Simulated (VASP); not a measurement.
# HfTiTe2S2 in VASP: further runs, part 2 of 2

VASP 6.6.1. The steps go on from the part before.

## Step 4: Single point, PBE+D3(BJ) (layers slid over each other)

Contents of INCAR:

```
SYSTEM = HfTiTe2S2
ALGO     = Normal         ! electronic algorithm
DIPOL    = 0.5 0.5 0.406
EDIFF    = 1E-6           ! SCF threshold, eV
ENCUT    = 400            ! plane-wave cutoff, eV
GGA      = PE             ! functional
GGA_COMPAT= .False.      
IDIPOL   = 3            
ISIF     = 2              ! what is computed and relaxed
ISMEAR   = 0              ! smearing method
IVDW     = 12             ! dispersion correction
LASPH    = .True.         ! aspherical terms in the spheres
LCHARG   = .False.        ! write CHGCAR
LDIPOL   = .True.       
LREAL    = .False.        ! projectors in reciprocal space
LWAVE    = .False.        ! write WAVECAR
NBANDS   = 32             ! bands
NELM     = 120            ! most SCF steps
NELMDL   = -8           
PREC     = Accurate       ! precision mode
SIGMA    = 0.05           ! smearing width, eV
```

Contents of KPOINTS:

```
k-points
0
Gamma
  9 9 1
  0 0 0
```

Contents of POSCAR:

```
HfTiTe2S2
1.0
    3.6527202394      0.0000000000      0.0000000000
   -1.8263601197      3.1633485202      0.0000000000
    0.0000000000      0.0000000000     23.9947258094
Ti Te Hf S
1 2 1 2
Direct
    0.0000000000      0.0000000000      0.2622203782
    0.3333333333      0.6666666667      0.3368995427
    0.3333333333      0.6666666667      0.1875412137
    0.3333333333      0.6666666667      0.5492569111
    0.6666666667      1.3333333333      0.6099142756
    1.0000000000      1.0000000000      0.4885995467
```

Potentials or basis: VASP PAW PBE potentials, release 64 (Ti_sv, Te, Hf_pv, S).

Run with:

```
$ cat potpaw_PBE.64/Ti_sv/POTCAR potpaw_PBE.64/Te/POTCAR potpaw_PBE.64/Hf_pv/POTCAR potpaw_PBE.64/S/POTCAR > POTCAR
$ mpirun -np 1 vasp_std > vasp.out
```

OUTCAR:

```text
SYSTEM = HfTiTe2S2
   EDIFF = 1E-6
   ENCUT = 400
   GGA = PE
   ISIF = 2
   ISMEAR = 0
   IVDW = 12
   LASPH = .True.
   LREAL = .False.
   NELM = 120
   NELMDL = -8
   PREC = Accurate
 IVDW          = 12

 ion  position               nearest neighbor table
   1  0.000  0.000  0.262-   3 2.77   2 2.77   3 2.77   2 2.77   3 2.77   2 2.77
   2  0.333  0.667  0.337-   1 2.77   1 2.77   1 2.77   3 3.58
   3  0.333  0.667  0.188-   1 2.77   1 2.77   1 2.77   2 3.58
   4  0.333  0.667  0.549-   6 2.56   6 2.56   6 2.56   5 2.56   5 2.56   5 2.56
   5  0.667  0.333  0.610-   4 2.56   4 2.56   4 2.56
   6  0.000  0.000  0.489-   4 2.56   4 2.56   4 2.56

  LATTYP: Found a hexagonal cell.
 ALAT       =     3.6527202394
 C/A-ratio  =     6.5690017950

  Lattice vectors:

 A1 = (   3.6527202394,   0.0000000000,   0.0000000000)
 A2 = (  -1.8263601197,   3.1633485202,   0.0000000000)
 A3 = (   0.0000000000,   0.0000000000,  23.9947258094)

Analysis of symmetry for initial positions (statically):
=====================================================================
 Subroutine PRICEL returns:
 Original cell was already a primitive cell.

 Routine SETGRP: Setting up the symmetry group for a
 hexagonal supercell.

 Subroutine GETGRP returns: Found  6 space group operations
 (whereof  6 operations were pure point group operations)
 out of a pool of 24 trial point group operations.

The static configuration has the point symmetry C_3v.

Analysis of symmetry for dynamics (positions and initial velocities):
=====================================================================
 Subroutine PRICEL returns:
 Original cell was already a primitive cell.

 Routine SETGRP: Setting up the symmetry group for a
 hexagonal supercell.

 Subroutine GETGRP returns: Found  6 space group operations
 (whereof  6 operations were pure point group operations)
 out of a pool of 24 trial point group operations.

The dynamic configuration has the point symmetry C_3v.

 Subroutine INISYM returns: Found  6 space group operations
 (whereof  6 operations are pure point group operations),
 and found     1 'primitive' translations

----------------------------------------------------------------------------------------

                                     Primitive cell

  volume of cell :     277.2549

  direct lattice vectors                    reciprocal lattice vectors
     3.652720239  0.000000000  0.000000000     0.273768571  0.158060358  0.000000000
    -1.826360120  3.163348520  0.000000000     0.000000000  0.316120716  0.000000000
     0.000000000  0.000000000 23.994725809     0.000000000  0.000000000  0.041675825

  length of vectors
     3.652720239  3.652720239 23.994725809     0.316120716  0.316120716  0.041675825

  position of ions in fractional coordinates (direct lattice)
     0.000000000  0.000000000  0.262220378
     0.333333333  0.666666667  0.336899543
     0.333333333  0.666666667  0.187541214
     0.333333333  0.666666667  0.549256911
     0.666666667  0.333333333  0.609914276
     0.000000000  0.000000000  0.488599547

  ion indices of the primitive-cell ions
   primitive index   ion index
                 1           1
                 2           2
                 3           3
                 4           4
                 5           5
[... 43 lines left out ...]
   number of dos      NEDOS =    301   number of ions     NIONS =      6
   total plane-waves  NPLWV =  92160
   dimension x,y,z NGX =    24 NGY =   24 NGZ =  160
   dimension x,y,z NGXF=    48 NGYF=   48 NGZF=  320
   ions per type =               1   2   1   2
   NGX,Y,Z   is equivalent  to a cutoff of  10.92, 10.92, 11.09 a.u.
   NGXF,Y,Z  is equivalent  to a cutoff of  21.85, 21.85, 22.17 a.u.
 SYSTEM =  HfTiTe2S2
   PREC   = accura    normal or accurate (medium, high low for compatibility)
   ISTART =      0    job   : 0-new  1-cont  2-samecut
   ICHARG =      2    charge: 1-file 2-atom 10-const
   ISPIN  =      1    spin polarized calculation?
   LNONCOLLINEAR =      F non collinear calculations
   LSORBIT =      F    spin-orbit coupling
   LASPH  =      T    aspherical Exc in radial PAW
   ENCUT  =  400.0 eV  29.40 Ry    5.42 a.u.   5.96  5.96 39.13*2*pi/ulx,y,z
   NELM   =    120;   NELMIN=  2; NELMDL= -8     # of ELM steps
   EDIFF  = 0.1E-05   stopping-criterion for ELM
   LREAL  =      F    real-space projection
   EDIFFG = 0.1E-04   stopping-criterion for IOM
   NSW    =      0    number of steps for IOM
   IBRION =     -1    ionic relax: 0-MD 1-quasi-New 2-CG
   NFREE  =      0    steps in history (QN), initial steepest desc. (CG)
   ISIF   =      2    stress and relaxation
   ISYM   =      2    0-nonsym 1-usesym 2-fastsym
   POTIM  = 0.5000    time-step for ionic-motion
   TEBEG  =    0.0;   TEEND  =   0.0 temperature during run
   PSTRESS=    0.0 pullay stress
   NELECT =      46.0000    total number of electrons
   NUPDOWN=      -1.0000    fix difference up-down
   EMIN   =  10.00;   EMAX   =-10.00  energy-range for DOS
   EFERMI =   0.00;   METHOD = LEGACY
   ISMEAR =     0;   SIGMA  =   0.05  broadening in eV -4-tet -1-fermi 0-gaus
   EFERMI_NEDOS =   21; number of points for ismear=-14 and -15
   IALGO  =     38    algorithm
   IMIX   =      4    mixing-type and parameters
     AMIX     =   0.40;   BMIX     =  1.00
     AMIX_MAG =   1.60;   BMIX_MAG =  1.00
  volume/ion in A,a.u.               =      46.21       311.83
  Fermi-wavevector in a.u.,A,eV,Ry     =   0.899569  1.699938 11.010160  0.809224
  Thomas-Fermi vector in A             =   2.022419
   LORBIT       =      0    0 simple, 1 ext, 2 COOP (PROOUT), +10 PAW based schemes
   GGA     = PE    functional components
   LHFCALC =     F    Hartree Fock is set to
   AEXX    =    0.0000 exact exchange contribution
   IVDW    =    12    specifies the selected vdW correction
   LEPSILON=     F    determine dielectric tensor
   LRPA    =     F    only Hartree local field effects (RPA)
 non-spin polarized calculation
 Gauss-broadening in eV      SIGMA  =   0.05
  energy-cutoff  :      400.00
  volume of cell :      277.25
 maximum number of plane-waves:      5088
 NGX is ok and might be reduce to    24
   NGX = 11   NGY = 11   NGZ = 79

 dipolmoment           0.000000      0.000000     -0.000839 electrons x Angstroem

 number of electron      45.9999990 magnetization

 dipolmoment           0.000000      0.000000      0.007691 electrons x Angstroem

 Free energy of the ion-electron system (eV)
  ---------------------------------------------------
  ext. energy  EPLUGINS =         0.00000000
  ---------------------------------------------------
  free energy    TOTEN  =       -38.75541787 eV

  energy without entropy =      -38.75323698  energy(sigma->0) =      -38.75432743

 E-fermi :   0.4736     XC(G=0):  -5.6816

 val. band max:        0.3048921447   @ k =   0.1111   0.0000   0.0000
 cond. band min:       0.4935374752   @ k =   0.4444  -0.0000   0.0000
 fundamental gap:      0.1886453304
 Fermi energy:         0.4736467946

 k-point     1 :       0.0000    0.0000    0.0000
  band No.  band energies     occupation
      1     -56.5567      2.00000
      2     -32.8491      2.00000
      3     -32.8491      2.00000
      4     -32.7453      2.00000
      5     -31.3455      2.00000
      6     -31.2396      2.00000
[... 409 lines left out ...]
     31       4.0281      0.00000
     32       4.9010      0.00000

------------------------ aborting loop because EDIFF is reached ----------------------------------------

 vacuum level on the upper side and lower side of the slab       (xc-potential included)        -0.091        -0.179

 Edisp (eV)   -2.00487

 E8    (eV) :    -0.9283

  FORCE on cell =-STRESS in cart. coord.  units (eV):
  Direction    XX          YY          ZZ          XY          YZ          ZX
  --------------------------------------------------------------------------------------
  -------------------------------------------------------------------------------------
  Total      -0.91186    -0.91186    -0.90742     0.00000     0.00000     0.00000
  in kB      -5.26940    -5.26940    -5.24371     0.00000     0.00000     0.00000
  external pressure =       -5.26 kB  Pullay stress =        0.00 kB

 VOLUME and BASIS-vectors are now :
 -----------------------------------------------------------------------------
  energy-cutoff  :      400.00
  volume of cell :      277.25
      direct lattice vectors                 reciprocal lattice vectors
     3.652720239  0.000000000  0.000000000     0.273768571  0.158060358  0.000000000
    -1.826360120  3.163348520  0.000000000     0.000000000  0.316120716  0.000000000
     0.000000000  0.000000000 23.994725809     0.000000000  0.000000000  0.041675825

 POSITION                                       TOTAL-FORCE (eV/Angst)
 -----------------------------------------------------------------------------------
      0.00000      0.00000      6.29191         0.000000     -0.000000      0.052182
     -0.00000      2.10890      8.08381         0.000000     -0.000000      0.222343
     -0.00000      2.10890      4.50000         0.000000     -0.000000     -0.152242
     -0.00000      2.10890     13.17927        -0.000000     -0.000000     -0.025757
      1.82636      1.05445     14.63473        -0.000000      0.000000     -0.259072
      0.00000      0.00000     11.72381        -0.000000     -0.000000      0.162545
 -----------------------------------------------------------------------------------
    total drift:                                0.000000      0.000000     -0.001897

  FREE ENERGIE OF THE ION-ELECTRON SYSTEM (eV)
  ---------------------------------------------------
  free  energy   TOTEN  =       -40.7602919488 eV

  energy  without entropy=      -40.7581110551  energy(sigma->0) =      -40.75920150

 vacuum level on the upper side and lower side of the slab         5.659         5.569
```

Run time: 7.9 min. Hardware: 1 thread of Intel Xeon 8259CL, shared host; peak memory 0.34 GiB.

Results:

```
Free energy                : -40.7603 eV
Largest force              : 0.259 eV/Å
Band gap on the k mesh     : zero (bands 23 and 24 overlap by 0.02 eV)
Dispersion energy per atom : -0.334 eV
```

Forces on the atoms (eV/Å):
```
Ti   0.000  0.000  0.052
Te   0.000  0.000  0.222
Te   0.000  0.000 -0.152
Hf   0.000  0.000 -0.026
S    0.000  0.000 -0.259
S    0.000  0.000  0.163
```

Levels at points of the mesh, in eV from the Fermi level:
```csv
k point,band 20,band 21,band 22,band 23,band 24,band 25,band 26,band 27
"(0.00, 0.00, 0.00)",-0.71,-0.71,0.04,0.04,0.76,0.96,0.96,1.69
```

Caveat: the cell differs from its parent crystal (layers slid over each other); spin-orbit coupling is left out, which moves the levels of the heavy elements.

## Step 5: Single point, PBE+D3(BJ)

Contents of INCAR:

```
SYSTEM = HfTiTe2S2
PREC = Accurate ; ENCUT = 400
EDIFF = 1E-6 ; ISMEAR = 0
SIGMA = 0.05 ; LREAL = .FALSE.
LASPH = .TRUE. ; NELM = 120
ALGO = Normal ; ISIF = 2
LWAVE = .FALSE. ; LCHARG = .FALSE.
LDIPOL = .TRUE. ; IDIPOL = 3
DIPOL = 0.5 0.5 0.406 ; GGA = PE
IVDW = 12 ; NBANDS = 32
GGA_COMPAT = .FALSE. ; NELMDL = -8
```

Contents of KPOINTS:

```
Automatic mesh
0
G
  9 9 1
  0 0 0
```

Changes to POSCAR since step 4:

```diff
@@ -11,4 +11,4 @@
     0.3333333333      0.6666666667      0.1875412137
-    0.3333333333      0.6666666667      0.5492569111
-    0.6666666667      1.3333333333      0.6099142756
-    1.0000000000      1.0000000000      0.4885995467
+    0.0000000000      1.0000000000      0.5492569111
+    0.3333333333      1.6666666667      0.6099142756
+    0.6666666667      1.3333333333      0.4885995467
```

Potentials or basis: VASP PAW PBE potentials, release 64 (Ti_sv, Te, Hf_pv, S).

Run with:

```
$ cat potpaw_PBE.64/Ti_sv/POTCAR potpaw_PBE.64/Te/POTCAR potpaw_PBE.64/Hf_pv/POTCAR potpaw_PBE.64/S/POTCAR > POTCAR
$ mpirun -np 1 vasp_std > vasp.out
```

OUTCAR:

```text
SYSTEM = HfTiTe2S2
   PREC = Accurate
   ENCUT = 400
   EDIFF = 1E-6
   ISMEAR = 0
   LREAL = .FALSE.
   LASPH = .TRUE.
   NELM = 120
   ISIF = 2
   GGA = PE
   IVDW = 12
   NELMDL = -8
 IVDW          = 12

 ion  position               nearest neighbor table
   1  0.000  0.000  0.262-   3 2.77   2 2.77   3 2.77   2 2.77   3 2.77   2 2.77
   2  0.333  0.667  0.337-   1 2.77   1 2.77   1 2.77   3 3.58
   3  0.333  0.667  0.188-   1 2.77   1 2.77   1 2.77   2 3.58
   4  0.000  0.000  0.549-   6 2.56   6 2.56   6 2.56   5 2.56   5 2.56   5 2.56
   5  0.333  0.667  0.610-   4 2.56   4 2.56   4 2.56
   6  0.667  0.333  0.489-   4 2.56   4 2.56   4 2.56

  LATTYP: Found a hexagonal cell.
 ALAT       =     3.6527202394
 C/A-ratio  =     6.5690017950

  Lattice vectors:

 A1 = (   3.6527202394,   0.0000000000,   0.0000000000)
 A2 = (  -1.8263601197,   3.1633485202,   0.0000000000)
 A3 = (   0.0000000000,   0.0000000000,  23.9947258094)

Analysis of symmetry for initial positions (statically):
=====================================================================
 Subroutine PRICEL returns:
 Original cell was already a primitive cell.

[... 178 lines left out ...]
      1     -56.5667      2.00000
      2     -32.8590      2.00000
      3     -32.8590      2.00000
      4     -32.7558      2.00000
      5     -31.3352      2.00000
      6     -31.2295      2.00000
[... 409 lines left out ...]
     31       3.9949      0.00000
     32       5.0904      0.00000

------------------------ aborting loop because EDIFF is reached ----------------------------------------

 vacuum level on the upper side and lower side of the slab       (xc-potential included)        -0.132        -0.221

 Edisp (eV)   -2.00520

 E8    (eV) :    -0.9285

  FORCE on cell =-STRESS in cart. coord.  units (eV):
  Direction    XX          YY          ZZ          XY          YZ          ZX
  --------------------------------------------------------------------------------------
  -------------------------------------------------------------------------------------
  Total      -0.92216    -0.92216    -1.00131    -0.00000    -0.00000     0.00000
  in kB      -5.32892    -5.32892    -5.78628    -0.00000    -0.00000     0.00000
  external pressure =       -5.48 kB  Pullay stress =        0.00 kB

 VOLUME and BASIS-vectors are now :
 -----------------------------------------------------------------------------
  energy-cutoff  :      400.00
  volume of cell :      277.25
      direct lattice vectors                 reciprocal lattice vectors
     3.652720239  0.000000000  0.000000000     0.273768571  0.158060358  0.000000000
    -1.826360120  3.163348520  0.000000000     0.000000000  0.316120716  0.000000000
     0.000000000  0.000000000 23.994725809     0.000000000  0.000000000  0.041675825

 POSITION                                       TOTAL-FORCE (eV/Angst)
 -----------------------------------------------------------------------------------
      0.00000      0.00000      6.29191        -0.000000     -0.000000      0.066904
     -0.00000      2.10890      8.08381        -0.000000     -0.000000      0.229065
     -0.00000      2.10890      4.50000        -0.000000     -0.000000     -0.153744
      0.00000      0.00000     13.17927         0.000000     -0.000000     -0.027036
     -0.00000      2.10890     14.63473         0.000000      0.000000     -0.256694
      1.82636      1.05445     11.72381        -0.000000      0.000000      0.141504
 -----------------------------------------------------------------------------------
    total drift:                                0.000000     -0.000000     -0.001734

  FREE ENERGIE OF THE ION-ELECTRON SYSTEM (eV)
  ---------------------------------------------------
  free  energy   TOTEN  =       -40.7676688524 eV

  energy  without entropy=      -40.7654538190  energy(sigma->0) =      -40.76656134

 vacuum level on the upper side and lower side of the slab         5.605         5.490
```

stdout:

```text
POSCAR found type information on POSCAR TiTeHfS
 POSCAR found :  4 types and       6 ions
 scaLAPACK will be used
 LDA part: xc-table for (Slater+PW92), standard interpolation
 POSCAR, INCAR and KPOINTS ok, starting setup
 FFT: planning ... GRIDC
 FFT: planning ... GRID_SOFT
 FFT: planning ... GRID
 WAVECAR not read
 entering main loop
```

It took 8 min on 1 thread of Intel Xeon 8259CL, shared host; peak memory 0.34 GiB.

Results:

| Property | Result |
| --- | --- |
| Free energy | -40.7677 eV |
| Largest force | 0.257 eV/Å |
| Band gap on the k mesh | zero (bands 23 and 24 overlap by 0.01 eV) |
| Dispersion energy per atom | -0.334 eV |

Forces in eV/Å, atoms in the order of the input:
```
Ti   0.000  0.000  0.067
Te   0.000  0.000  0.229
Te   0.000  0.000 -0.154
Hf   0.000  0.000 -0.027
S    0.000  0.000 -0.257
S    0.000  0.000  0.142
```

Caveat: spin-orbit coupling is left out, which moves the levels of the heavy elements.

## Step 6: Summary

```csv
cell,gap on the mesh (eV),largest force (eV/Å)
"as given, atomic positions A",none,0.27
"as given, atomic positions B",none,0.26
"as given, atomic positions C",none,0.26
```

Alike in all rows: task single point; level PBE+D3(BJ); potentials or basis VASP PAW PBE potentials, release 64 (Ti_sv, Te, Hf_pv, S); no spin polarisation; k mesh 9 × 9 × 1; cutoff (eV) 400; smearing gaussian 0.05 eV.

Caveats: spin-orbit coupling is left out, which moves the levels of the heavy elements.

Absolute energies hang on the potentials; compare differences alone.
